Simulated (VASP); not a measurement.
# MgO (I-4m2) in VASP: notebook, part 2 of 3

VASP 6.6.1. The steps go on from the part before.

## Step 3: Single point, r2SCAN (epitaxial xy strain -1.8%)

File POSCAR:

```
MgO
1.0
    0.0000000000      2.2407013595      2.3378139462
    2.2407013595      0.0000000000      2.3378139462
    2.2407013595      2.2407013595      0.0000000000
Mg O
1 1
Direct
    0.0000000000      0.0000000000      0.0000000000
    0.2500000000      0.2500000000      0.2500000000
```

File INCAR.step1:

```
SYSTEM = MgO
PREC = Accurate
ENCUT = 520
ISMEAR = 0
SIGMA = 0.01
LREAL = .FALSE.
LASPH = .TRUE.
NELM = 60
NBANDS = 11
GGA = PE
ALGO = Normal
EDIFF = 1E-4
LWAVE = .TRUE.
LCHARG = .FALSE.
```

File INCAR.step2:

```
SYSTEM = MgO
PREC = Accurate
ENCUT = 520
EDIFF = 1E-7
ISMEAR = 0
SIGMA = 0.01
LREAL = .FALSE.
LASPH = .TRUE.
NELM = 60
ALGO = Normal
ISIF = 2
LWAVE = .FALSE.
LCHARG = .FALSE.
METAGGA = R2SCAN
LMIXTAU = .TRUE.
NBANDS = 11
ISTART = 1
```

File KPOINTS:

```
regular mesh
0
G
  10 10 10
  0 0 0
```

Potentials or basis: VASP PAW PBE potentials, release 64 (Mg, O).

Launch:

```sh
cat potpaw_PBE.64/Mg/POTCAR potpaw_PBE.64/O/POTCAR > POTCAR
cp INCAR.step1 INCAR
mpirun -np 1 vasp_std > vasp.out
cp INCAR.step2 INCAR
mpirun -np 1 vasp_std > vasp.out
```

OUTCAR:

```text
SYSTEM = MgO
   PREC = Accurate
   ENCUT = 520
   EDIFF = 1E-7
   ISMEAR = 0
   LREAL = .FALSE.
   LASPH = .TRUE.
   NELM = 60
   ISIF = 2
   METAGGA = R2SCAN
   ISTART = 1

 ion  position               nearest neighbor table
   1  0.000  0.000  0.000-   2 1.97   2 1.97   2 1.97   2 1.97
   2  0.250  0.250  0.250-   1 1.97   1 1.97   1 1.97   1 1.97

  LATTYP: Found a body centered tetragonal cell.
 ALAT       =     3.1688302518
 C/A-ratio  =     1.4755059504

  Lattice vectors:

 A1 = (  -2.2407013595,   0.0000000000,   2.3378139462)
 A2 = (   2.2407013595,   0.0000000000,   2.3378139462)
 A3 = (   0.0000000000,   2.2407013595,  -2.3378139462)

Analysis of symmetry for initial positions (statically):
=====================================================================
 Subroutine PRICEL returns:
 Original cell was already a primitive cell.

 Routine SETGRP: Setting up the symmetry group for a
 body centered tetragonal supercell.

 Subroutine GETGRP returns: Found  8 space group operations
 (whereof  8 operations were pure point group operations)
 out of a pool of 16 trial point group operations.

The static configuration has the point symmetry D_2d.

Analysis of symmetry for dynamics (positions and initial velocities):
=====================================================================
 Subroutine PRICEL returns:
 Original cell was already a primitive cell.

 Routine SETGRP: Setting up the symmetry group for a
 body centered tetragonal supercell.

 Subroutine GETGRP returns: Found  8 space group operations
 (whereof  8 operations were pure point group operations)
 out of a pool of 16 trial point group operations.

The dynamic configuration has the point symmetry D_2d.

 Subroutine INISYM returns: Found  8 space group operations
 (whereof  8 operations are pure point group operations),
 and found     1 'primitive' translations

----------------------------------------------------------------------------------------

                                     Primitive cell

  volume of cell :      23.4751

  direct lattice vectors                    reciprocal lattice vectors
     0.000000000  2.240701360  2.337813946    -0.223144418  0.223144418  0.213875018
     2.240701360  0.000000000  2.337813946     0.223144418 -0.223144418  0.213875018
     2.240701360  2.240701360  0.000000000     0.223144418  0.223144418 -0.213875018

  length of vectors
     3.238227390  3.238227390  3.168830252     0.381220914  0.381220914  0.381220914

  position of ions in fractional coordinates (direct lattice)
     0.000000000  0.000000000  0.000000000
     0.250000000  0.250000000  0.250000000

  ion indices of the primitive-cell ions
   primitive index   ion index
                 1           1
                 2           2

----------------------------------------------------------------------------------------

 KPOINTS: regular mesh

Automatic generation of k-mesh.
 Grid dimensions read from file:
 generate k-points for:   10   10   10

 Generating k-lattice:

  Cartesian coordinates                     Fractional coordinates (reciprocal lattice)
    -0.022314442  0.022314442  0.021387502     0.100000000  0.000000000  0.000000000
[... 39 lines left out ...]
  0.400000  0.300000  0.000000      8.000000
 [... further k-points ...]
   k-points           NKPTS =    102   k-points in BZ     NKDIM =    102   number of bands    NBANDS=     11
   number of dos      NEDOS =    301   number of ions     NIONS =      2
   total plane-waves  NPLWV =  13824
   dimension x,y,z NGX =    24 NGY =   24 NGZ =   24
   dimension x,y,z NGXF=    48 NGYF=   48 NGZF=   48
   ions per type =               1   1
   NGX,Y,Z   is equivalent  to a cutoff of  12.32, 12.32, 12.59 a.u.
   NGXF,Y,Z  is equivalent  to a cutoff of  24.64, 24.64, 25.18 a.u.
 SYSTEM =  MgO
   PREC   = accura    normal or accurate (medium, high low for compatibility)
   ISTART =      1    job   : 0-new  1-cont  2-samecut
   ICHARG =      0    charge: 1-file 2-atom 10-const
   ISPIN  =      1    spin polarized calculation?
   LNONCOLLINEAR =      F non collinear calculations
   LSORBIT =      F    spin-orbit coupling
   LASPH  =      T    aspherical Exc in radial PAW
   ENCUT  =  520.0 eV  38.22 Ry    6.18 a.u.   6.02  6.02  5.89*2*pi/ulx,y,z
   NELM   =     60;   NELMIN=  2; NELMDL=  0     # of ELM steps
   EDIFF  = 0.1E-06   stopping-criterion for ELM
   LREAL  =      F    real-space projection
   EDIFFG = 0.1E-05   stopping-criterion for IOM
   NSW    =      0    number of steps for IOM
   IBRION =     -1    ionic relax: 0-MD 1-quasi-New 2-CG
   NFREE  =      0    steps in history (QN), initial steepest desc. (CG)
   ISIF   =      2    stress and relaxation
   ISYM   =      2    0-nonsym 1-usesym 2-fastsym
   POTIM  = 0.5000    time-step for ionic-motion
   TEBEG  =    0.0;   TEEND  =   0.0 temperature during run
   PSTRESS=    0.0 pullay stress
   NELECT =       8.0000    total number of electrons
   NUPDOWN=      -1.0000    fix difference up-down
   EMIN   =  10.00;   EMAX   =-10.00  energy-range for DOS
   EFERMI =   0.00;   METHOD = LEGACY
   ISMEAR =     0;   SIGMA  =   0.01  broadening in eV -4-tet -1-fermi 0-gaus
   EFERMI_NEDOS =   21; number of points for ismear=-14 and -15
   IALGO  =     38    algorithm
   IMIX   =      4    mixing-type and parameters
     AMIX     =   0.40;   BMIX     =  1.00
     AMIX_MAG =   1.60;   BMIX_MAG =  1.00
  volume/ion in A,a.u.               =      11.74        79.21
  Fermi-wavevector in a.u.,A,eV,Ry     =   1.143498  2.160898 17.790820  1.307588
  Thomas-Fermi vector in A             =   2.280193
   LORBIT       =      0    0 simple, 1 ext, 2 COOP (PROOUT), +10 PAW based schemes
   METAGGA = R2SCAN    functional components
   LHFCALC =     F    Hartree Fock is set to
   AEXX    =    0.0000 exact exchange contribution
   IVDW    =     0    specifies the selected vdW correction
   LEPSILON=     F    determine dielectric tensor
   LRPA    =     F    only Hartree local field effects (RPA)
 non-spin polarized calculation
 Gauss-broadening in eV      SIGMA  =   0.01
  energy-cutoff  :      520.00
  volume of cell :       23.48
 maximum number of plane-waves:       652
   NGX = 13   NGY = 13   NGZ = 11

 number of electron       8.0000005 magnetization

 Free energy of the ion-electron system (eV)
  ---------------------------------------------------
  ext. energy  EPLUGINS =         0.00000000
  ---------------------------------------------------
  free energy    TOTEN  =       -15.84873527 eV

  energy without entropy =      -15.84873527  energy(sigma->0) =      -15.84873527

 E-fermi :   0.5168     XC(G=0): -10.2237

 val. band max:        0.4745462889   @ k =  -0.1000   0.1000   0.0000
 cond. band min:       4.8183826223   @ k =   0.0000   0.0000   0.0000
 fundamental gap:      4.3438363334
 Fermi energy:         0.5168226009

 k-point     1 :       0.0000    0.0000    0.0000
  band No.  band energies     occupation
      1     -16.4412      2.00000
      2       0.3622      2.00000
      3       0.4628      2.00000
      4       0.4628      2.00000
      5       4.8184      0.00000
      6      18.4873      0.00000
      7      18.4873      0.00000
      8      18.5041      0.00000
      9      21.0975      0.00000
     10      21.2444      0.00000
     11      22.5361      0.00000
[... 309 lines left out ...]
 k-point    24 :       0.4000    0.3000    0.0000
  band No.  band energies     occupation
      1     -15.7871      2.00000
      2      -1.9180      2.00000
      3      -0.1955      2.00000
      4      -0.0373      2.00000
      5       7.9960      0.00000
      6      12.8374      0.00000
      7      15.6211      0.00000
      8      18.3414      0.00000
      9      18.7312      0.00000
     10      25.0351      0.00000
     11      25.8251      0.00000

 [... further k-points ...]

------------------------ aborting loop because EDIFF is reached ----------------------------------------

  FORCE on cell =-STRESS in cart. coord.  units (eV):
  Direction    XX          YY          ZZ          XY          YZ          ZX
  --------------------------------------------------------------------------------------
  -------------------------------------------------------------------------------------
  Total        0.2502289      0.2502289     -0.0828455      0.0000000      0.0000000     -0.0000000
  in kB       17.0781266     17.0781266     -5.6542024      0.0000000      0.0000000     -0.0000000
  external PRESSURE =       9.5006836 kB  Pullay stress =       0.0000000 kB

 VOLUME and BASIS-vectors are now :
 -----------------------------------------------------------------------------
  energy-cutoff  :      520.00
  volume of cell :       23.48
      direct lattice vectors                 reciprocal lattice vectors
     0.000000000  2.240701360  2.337813946    -0.223144418  0.223144418  0.213875018
     2.240701360  0.000000000  2.337813946     0.223144418 -0.223144418  0.213875018
     2.240701360  2.240701360  0.000000000     0.223144418  0.223144418 -0.213875018

 POSITION                                       TOTAL-FORCE (eV/Angst)
 -----------------------------------------------------------------------------------
      0.00000      0.00000      0.00000         0.000000      0.000000      0.000000
      1.12035      1.12035      1.16891        -0.000000     -0.000000     -0.000000
 -----------------------------------------------------------------------------------
    total drift:                               -0.000002     -0.000002      0.000018

  FREE ENERGIE OF THE ION-ELECTRON SYSTEM (eV)
  ---------------------------------------------------
  free  energy   TOTEN  =       -15.8487352655 eV

  energy  without entropy=      -15.8487352655  energy(sigma->0) =      -15.84873527
```

OUTCAR.step1:

```text
SYSTEM = MgO
   PREC = Accurate
   ENCUT = 520
   ISMEAR = 0
   LREAL = .FALSE.
   LASPH = .TRUE.
[... 558 lines left out ...]
      0.00000      0.00000      0.00000        -0.000000     -0.000000     -0.000000
      1.12035      1.12035      1.16891         0.000000      0.000000      0.000000
 -----------------------------------------------------------------------------------
    total drift:                               -0.000001     -0.000001     -0.000001

  FREE ENERGIE OF THE ION-ELECTRON SYSTEM (eV)
  ---------------------------------------------------
  free  energy   TOTEN  =       -11.6814284259 eV

  energy  without entropy=      -11.6814284259  energy(sigma->0) =      -11.68142843
```

Run time: 73 s. Hardware: 1 thread of Intel Xeon Platinum 8259CL at 2.50GHz (Skylake/Cascade Lake), shared host; peak memory 0.16 GiB.

Results:

- Free energy: -15.8487 eV
- Pressure: 1.0 GPa
- Band gap on the k mesh: 4.34 eV (least direct gap 4.36 eV)

Caveat: the cell differs from its parent crystal (epitaxial xy strain -1.8%); the structure was generated, so it needn't be the stable form of MgO; the PAW data sets were made with another functional, which shifts forces and pressure a little. A k mesh can miss the band edges.

(Part 2 of 3 ends here.)
